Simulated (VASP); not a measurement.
# Cu3Pd in VASP: further runs

Runs on Cu3Pd. Level: LDA. Tasks: single point, molecular dynamics.

All numbers are computed with VASP 6.6.1; they aren't measurements. Logs are shortened: lines on timing, memory, paths and dates and some standing lists are left out, and cuts for length are marked.

## (1) The cell of the first run

The typed cell holds 4 atoms: a = 3.697 Å, b = 3.697 Å, c = 3.659 Å, α = 90.00°, β = 90.00°, γ = 90.00°.

## (2) Single point, LDA

Contents of INCAR:

```
  ALGO = Normal
  EDIFF = 1E-6
  ENCUT = 520
  ISIF = 2
  ISMEAR = -1
  LASPH = True
  LCHARG = True
  LELF = True
  LREAL = False
  LVHAR = True
  LWAVE = False
  NBANDS = 30
  NELM = 100
  PREC = Accurate
  SIGMA = 0.08
```

Contents of KPOINTS:

```
k-points
0
Gamma
  5 5 5
```

Contents of POSCAR:

```
Cu3Pd
1.0
    3.6970000000      0.0000000000      0.0000000000
    0.0000000000      3.6970000000      0.0000000000
    0.0000000000      0.0000000000      3.6590000000
Cu Pd
3 1
Direct
    0.0051728428      0.4939145253      0.4989775895
    0.4947892886      0.0035009467      0.5007543045
    0.4974187179      0.5048655667      0.0000522001
    0.0015639708     -0.0013621856      0.0001287237
```

Potentials or basis: VASP PAW LDA potentials, release 64 (Cu, Pd).

Run with:

```console
cat potpaw_LDA.64/Cu/POTCAR potpaw_LDA.64/Pd/POTCAR > POTCAR
mpirun -np 1 vasp_std > vasp.out
```

OUTCAR:

```text
EDIFF = 1E-6
   ENCUT = 520
   ISIF = 2
   ISMEAR = -1
   LASPH = True
   LREAL = False
   NELM = 100
   PREC = Accurate

 ion  position               nearest neighbor table
   1  0.005  0.494  0.499-   2 2.56   3 2.58   3 2.58   4 2.59   4 2.59   4 2.61   2 2.61   4 2.62
                             2 2.62   3 2.62   3 2.62   2 2.67
   2  0.495  0.004  0.501-   1 2.56   4 2.58   4 2.58   3 2.60   3 2.60   3 2.60   3 2.61   1 2.61
                             1 2.62   4 2.62   4 2.62   1 2.67
   3  0.497  0.505  0.000-   1 2.58   1 2.58   4 2.59   2 2.60   2 2.60   2 2.60   2 2.61   4 2.61
                             1 2.62   4 2.62   1 2.62   4 2.64
   4  0.002  0.999  0.000-   2 2.58   2 2.58   1 2.59   3 2.59   1 2.59   3 2.61   1 2.61   1 2.62
                             2 2.62   3 2.62   2 2.62   3 2.64

  LATTYP: Found a simple tetragonal cell.
 ALAT       =     3.6970000000
 C/A-ratio  =     0.9897213957

  Lattice vectors:

 A1 = (   3.6970000000,   0.0000000000,   0.0000000000)
 A2 = (   0.0000000000,   3.6970000000,   0.0000000000)
 A3 = (   0.0000000000,   0.0000000000,   3.6590000000)

Analysis of symmetry for initial positions (statically):
=====================================================================
 Subroutine PRICEL returns:
 Original cell was already a primitive cell.

 Routine SETGRP: Setting up the symmetry group for a
 simple tetragonal supercell.

 Subroutine GETGRP returns: Found  1 space group operations
 (whereof  1 operations were pure point group operations)
 out of a pool of 16 trial point group operations.

The static configuration has the point symmetry C_1 .

Analysis of symmetry for dynamics (positions and initial velocities):
=====================================================================
 Subroutine PRICEL returns:
 Original cell was already a primitive cell.

 Routine SETGRP: Setting up the symmetry group for a
 simple tetragonal supercell.

 Subroutine GETGRP returns: Found  1 space group operations
 (whereof  1 operations were pure point group operations)
 out of a pool of 16 trial point group operations.

The dynamic configuration has the point symmetry C_1 .

 Subroutine INISYM returns: Found  1 space group operations
 (whereof  1 operations are pure point group operations),
 and found     1 'primitive' translations

----------------------------------------------------------------------------------------

                                     Primitive cell

  volume of cell :      50.0105

  direct lattice vectors                    reciprocal lattice vectors
[... 86 lines left out ...]
   LNONCOLLINEAR =      F non collinear calculations
   LSORBIT =      F    spin-orbit coupling
   LASPH  =      T    aspherical Exc in radial PAW
   ENCUT  =  520.0 eV  38.22 Ry    6.18 a.u.   6.87  6.87  6.80*2*pi/ulx,y,z
   NELM   =    100;   NELMIN=  2; NELMDL= -5     # of ELM steps
   EDIFF  = 0.1E-05   stopping-criterion for ELM
   LREAL  =      F    real-space projection
   EDIFFG = 0.1E-04   stopping-criterion for IOM
   NSW    =      0    number of steps for IOM
   IBRION =     -1    ionic relax: 0-MD 1-quasi-New 2-CG
   NFREE  =      0    steps in history (QN), initial steepest desc. (CG)
   ISIF   =      2    stress and relaxation
   ISYM   =      2    0-nonsym 1-usesym 2-fastsym
   POTIM  = 0.5000    time-step for ionic-motion
   TEBEG  =    0.0;   TEEND  =   0.0 temperature during run
   PSTRESS=    0.0 pullay stress
   NELECT =      43.0000    total number of electrons
   NUPDOWN=      -1.0000    fix difference up-down
   EMIN   =  10.00;   EMAX   =-10.00  energy-range for DOS
   EFERMI =   0.00;   METHOD = LEGACY
   ISMEAR =    -1;   SIGMA  =   0.08  broadening in eV -4-tet -1-fermi 0-gaus
   EFERMI_NEDOS =   21; number of points for ismear=-14 and -15
   IALGO  =     38    algorithm
   IMIX   =      4    mixing-type and parameters
     AMIX     =   0.40;   BMIX     =  1.00
     AMIX_MAG =   1.60;   BMIX_MAG =  1.00
  volume/ion in A,a.u.               =      12.50        84.37
  Fermi-wavevector in a.u.,A,eV,Ry     =   1.556720  2.941775 32.972054  2.423378
  Thomas-Fermi vector in A             =   2.660475
   LORBIT       =      0    0 simple, 1 ext, 2 COOP (PROOUT), +10 PAW based schemes
   GGA     = CA    functional components
   LHFCALC =     F    Hartree Fock is set to
   AEXX    =    0.0000 exact exchange contribution
   IVDW    =     0    specifies the selected vdW correction
   LEPSILON=     F    determine dielectric tensor
   LRPA    =     F    only Hartree local field effects (RPA)
 non-spin polarized calculation
  energy-cutoff  :      520.00
  volume of cell :       50.01
 maximum number of plane-waves:      1359
   NGX = 13   NGY = 13   NGZ = 13

 number of electron      43.0000011 magnetization

 Free energy of the ion-electron system (eV)
  ---------------------------------------------------
  ext. energy  EPLUGINS =         0.00000000
  ---------------------------------------------------
  free energy    TOTEN  =       -20.94817312 eV

  energy without entropy =      -20.92400489  energy(sigma->0) =      -20.93608900

 E-fermi :   8.0383     XC(G=0): -13.2283

 val. band max:        8.0258769306   @ k =   0.4000   0.4000   0.0000
 cond. band min:       8.0751101739   @ k =   0.0000  -0.4000   0.4000
 fundamental gap:      0.0492332433
 Fermi energy:         8.0383262196

 k-point     1 :       0.0000    0.0000    0.0000
  band No.  band energies     occupation
      1      -0.7355      2.00000
      2       2.7516      2.00000
      3       2.7577      2.00000
      4       3.4696      2.00000
      5       3.4736      2.00000
      6       3.4755      2.00000
[... 781 lines left out ...]
     29      19.3459      0.00000
     30      19.9715      0.00000

 [... further k-points ...]
[... 5 lines left out ...]
  --------------------------------------------------------------------------------------
  -------------------------------------------------------------------------------------
  Total       -2.8509634     -2.8589059     -2.7649619     -0.0255671      0.0014829     -0.0028438
  in kB      -91.3357748    -91.5902264    -88.5805605     -0.8190876      0.0475059     -0.0911067
  external PRESSURE =     -90.5021872 kB  Pullay stress =       0.0000000 kB

 VOLUME and BASIS-vectors are now :
 -----------------------------------------------------------------------------
  energy-cutoff  :      520.00
  volume of cell :       50.01
      direct lattice vectors                 reciprocal lattice vectors
     3.697000000  0.000000000  0.000000000     0.270489586  0.000000000  0.000000000
     0.000000000  3.697000000  0.000000000     0.000000000  0.270489586  0.000000000
     0.000000000  0.000000000  3.659000000     0.000000000  0.000000000  0.273298715

 POSITION                                       TOTAL-FORCE (eV/Angst)
 -----------------------------------------------------------------------------------
      0.01912      1.82600      1.82576        -0.138954      0.150749      0.027346
      1.82924      0.01294      1.83226         0.197211     -0.058991     -0.015431
      1.83896      1.86649      0.00019         0.132972     -0.109058     -0.002943
      0.00578      3.69196      0.00047        -0.191229      0.017300     -0.008972
 -----------------------------------------------------------------------------------
    total drift:                                0.001248     -0.001685     -0.000120

  FREE ENERGIE OF THE ION-ELECTRON SYSTEM (eV)
  ---------------------------------------------------
  free  energy   TOTEN  =       -20.9481731166 eV

  energy  without entropy=      -20.9240048854  energy(sigma->0) =      -20.93608900
```

Wall time 2.2 min (1 thread of Intel Xeon Platinum 8488C (Sapphire Rapids), shared host); peak memory 0.2 GiB.

Results:

| Quantity | Value |
| --- | --- |
| Free energy | -20.9482 eV |
| Pressure | -9.1 GPa |
| Largest force | 0.207 eV/Å |
| Band gap on the k mesh | zero (an odd number of electrons rules out a gap without spin polarisation) |

Forces on the atoms (eV/Å):
```
Cu  -0.139  0.151  0.027
Cu   0.197 -0.059 -0.015
Cu   0.133 -0.109 -0.003
Pd  -0.191  0.017 -0.009
```

Levels at points of the mesh, in eV from the Fermi level:
| k point | band 17 | band 18 | band 19 | band 20 | band 21 | band 22 | band 23 | band 24 | band 25 | band 26 |
| --- | --- | --- | --- | --- | --- | --- | --- | --- | --- | --- |
| (0.00, 0.00, 0.00) | -0.98 | -0.97 | -0.57 | -0.52 | -0.52 | 1.89 | 1.89 | 2.09 | 8.10 | 8.12 |

Caveat: the cell stands under tension.

## (3) Single point, LDA

Contents of INCAR:

```
SYSTEM = Cu3Pd
ALGO     = Normal         ! electronic algorithm
EDIFF    = 1E-7           ! SCF threshold, eV
ENCUT    = 520            ! plane-wave cutoff, eV
GGA      = CA             ! functional
ISIF     = 2              ! what is computed and relaxed
ISMEAR   = -1             ! smearing method
LASPH    = .True.         ! aspherical terms in the spheres
LCHARG   = .True.         ! write CHGCAR
LELF     = .True.         ! ELF
LREAL    = .False.        ! projectors in reciprocal space
LVHAR    = .True.       
LWAVE    = .False.        ! write WAVECAR
NBANDS   = 30             ! bands
NELM     = 80             ! most SCF steps
PREC     = Accurate       ! precision mode
SIGMA    = 0.08           ! smearing width, eV
```

Contents of KPOINTS:

```
k-points
0
Gamma
  5 5 5
  0 0 0
```

Contents of POSCAR:

```
Cu3Pd
1.0
    3.6970000000      0.0000000000      0.0000000000
    0.0000000000      3.6970000000      0.0000000000
    0.0000000000      0.0000000000      3.6590000000
Cu Pd
3 1
Direct
    0.0100329997      0.4881723019      0.4980183110
    0.4900278604      0.0068682716      0.5014730801
    0.4951384907      0.5094820124      0.0000978409
    0.0028666486     -0.0027005680      0.0002451489
```

Potentials or basis: VASP PAW LDA potentials, release 64 (Cu, Pd).

Run with:

```console
cat potpaw_LDA.64/Cu/POTCAR potpaw_LDA.64/Pd/POTCAR > POTCAR
mpirun -np 1 vasp_std > vasp.out
```

Run time: 1.9 min. Hardware: 1 thread of Intel Xeon Platinum 8488C (Sapphire Rapids), shared host; peak memory 0.19 GiB.

It converged, with:

| Quantity | Value |
| --- | --- |
| Free energy | -20.9276 eV |
| Pressure | -8.7 GPa |
| Largest force | 0.402 eV/Å |
| Band gap on the k mesh | zero (an odd number of electrons rules out a gap without spin polarisation) |

Forces in eV/Å, atoms in the order of the input:
```
Cu  -0.269  0.294  0.053
Cu   0.379 -0.119 -0.030
Cu   0.252 -0.210 -0.006
Pd  -0.362  0.036 -0.017
```

Stress tensor (GPa, compression positive):
```
-8.75 -0.30 -0.03
-0.30 -8.85  0.02
-0.03  0.02 -8.58
```

Levels at points of the mesh, in eV from the Fermi level:
```csv
k point,band 17,band 18,band 19,band 20,band 21,band 22,band 23,band 24,band 25,band 26
"(0.00, 0.00, 0.00)",-0.99,-0.97,-0.58,-0.53,-0.53,1.89,1.91,2.09,8.08,8.11
```

Caveat: the cell stands under tension.

## (4) Single point, LDA

Contents of INCAR:

```
SYSTEM = Cu3Pd
PREC = Accurate
ENCUT = 520
EDIFF = 1E-6
ISMEAR = -1
SIGMA = 0.08
LREAL = .FALSE.
LASPH = .TRUE.
NELM = 100
ALGO = Normal
ISIF = 2
LWAVE = .FALSE.
LCHARG = .FALSE.
GGA = CA
NBANDS = 30
```

Contents of KPOINTS:

```
Automatic mesh
0
G
  5 5 5
  0 0 0
```

Contents of POSCAR:

```
Cu3Pd
1.0
    3.6970000000      0.0000000000      0.0000000000
    0.0000000000      3.6970000000      0.0000000000
    0.0000000000      0.0000000000      3.6590000000
Cu Pd
3 1
Direct
    0.0142802272      0.4831068434      0.4971814703
    0.4861349743      0.0099634839      0.5021224378
    0.4934300784      0.5136104950      0.0001298169
    0.0036748715     -0.0039894509      0.0003380705
```

Run with:

```console
cat potpaw_LDA.64/Cu/POTCAR potpaw_LDA.64/Pd/POTCAR > POTCAR
mpirun -np 1 vasp_std > vasp.out
```

It took 1.7 min on 1 thread of Intel Xeon Platinum 8488C (Sapphire Rapids), shared host; peak memory 0.2 GiB.

The run converged. Its results:

- Free energy: -20.8999 eV
- Pressure: -8.4 GPa
- Largest force: 0.582 eV/Å
- Band gap on the k mesh: zero (an odd number of electrons rules out a gap without spin polarisation)

Forces on the atoms (eV/Å):
```
Cu  -0.387  0.428  0.076
Cu   0.533 -0.182 -0.044
Cu   0.344 -0.303 -0.009
Pd  -0.491  0.057 -0.024
```

Stress tensor (GPa, compression positive):
```
-8.37 -0.61 -0.07
-0.61 -8.57  0.03
-0.07  0.03 -8.39
```

Levels at points of the mesh, in eV from the Fermi level:
| k point | band 19 | band 20 | band 21 | band 22 | band 23 | band 24 |
| --- | --- | --- | --- | --- | --- | --- |
| (0.00, 0.00, 0.00) | -0.58 | -0.53 | -0.53 | 1.91 | 1.93 | 2.10 |

Caveat: the cell stands under tension.

## (5) Molecular dynamics, LDA

Contents of INCAR:

```
SYSTEM = Cu3Pd
ALGO = Normal ; ANDERSEN_PROB = 0.0
EDIFF = 1E-5 ; ENCUT = 520
GGA = CA ; IBRION = 0
ISIF = 2 ; ISMEAR = -1
ISYM = 0 ; LASPH = .True.
LCHARG = .False. ; LREAL = .False.
LWAVE = .False. ; MDALGO = 1
NBANDS = 30 ; NELM = 100
NELMIN = 4 ; NSW = 15
POTIM = 1.5 ; PREC = Accurate
RANDOM_SEED = 630565 0 0 ; SIGMA = 0.08
TEBEG = 300.0 ; TEEND = 300.0
```

Contents of KPOINTS:

```
k-points
0
Gamma
  5 5 5
  0 0 0
```

Contents of POSCAR:

```
Cu3Pd
1.0
    3.6970000000      0.0000000000      0.0000000000
    0.0000000000      3.6970000000      0.0000000000
    0.0000000000      0.0000000000      3.6590000000
Cu Pd
3 1
Direct
    0.0000000000      0.5000000000      0.5000000000
    0.5000000000      0.0000000000      0.5000000000
    0.5000000000      0.5000000000      0.0000000000
    0.0000000000      0.0000000000      0.0000000000
```

Run with:

```console
cat potpaw_LDA.64/Cu/POTCAR potpaw_LDA.64/Pd/POTCAR > POTCAR
mpirun -np 1 vasp_std > vasp.out
```

It took 8.9 min on 1 thread of Intel Xeon Platinum 8488C (Sapphire Rapids), shared host; peak memory 0.29 GiB.

The path:
```tsv
step	potential energy change (eV)	largest force (eV/Å)	pressure (GPa)	volume (Å³)	temperature (K)
1	0.0000	0.0000	-8.87	50.01	300
2	0.0002	0.0358	-9.20	50.01	299
3	0.0009	0.0740	-9.17	50.01	298
4	0.0020	0.1114	-9.29	50.01	295
5	0.0035	0.1469	-9.27	50.01	291
6	0.0054	0.1843	-9.11	50.01	286
7	0.0078	0.2178	-9.12	50.01	280
8	0.0104	0.2529	-9.16	50.01	273
9	0.0135	0.2865	-9.11	50.01	265
10	0.0168	0.3196	-8.93	50.01	257
11	0.0205	0.3522	-9.01	50.01	247
12	0.0244	0.3841	-8.92	50.01	237
13	0.0285	0.4147	-8.92	50.01	226
14	0.0329	0.4452	-8.76	50.01	215
15	0.0374	0.4745	-8.81	50.01	203
```

## (6) The runs side by side

```tsv
task	cell	gap on the mesh (eV)	pressure (GPa)	largest force (eV/Å)
single point	as given, atomic positions A	none	-9.1	0.21
single point	as given, atomic positions B	none	-8.7	0.40
single point	as given, atomic positions C	none	-8.4	0.58
molecular dynamics	as given, atomic positions D	-	-	-
```

Alike in all rows: level LDA; potentials or basis VASP PAW LDA potentials, release 64 (Cu, Pd); no spin polarisation; k mesh 5 × 5 × 5; cutoff (eV) 520; smearing fermi-dirac 0.08 eV.

Caveats: the cell stands under tension (at least some runs).

Absolute energies hang on the potentials; compare differences alone.
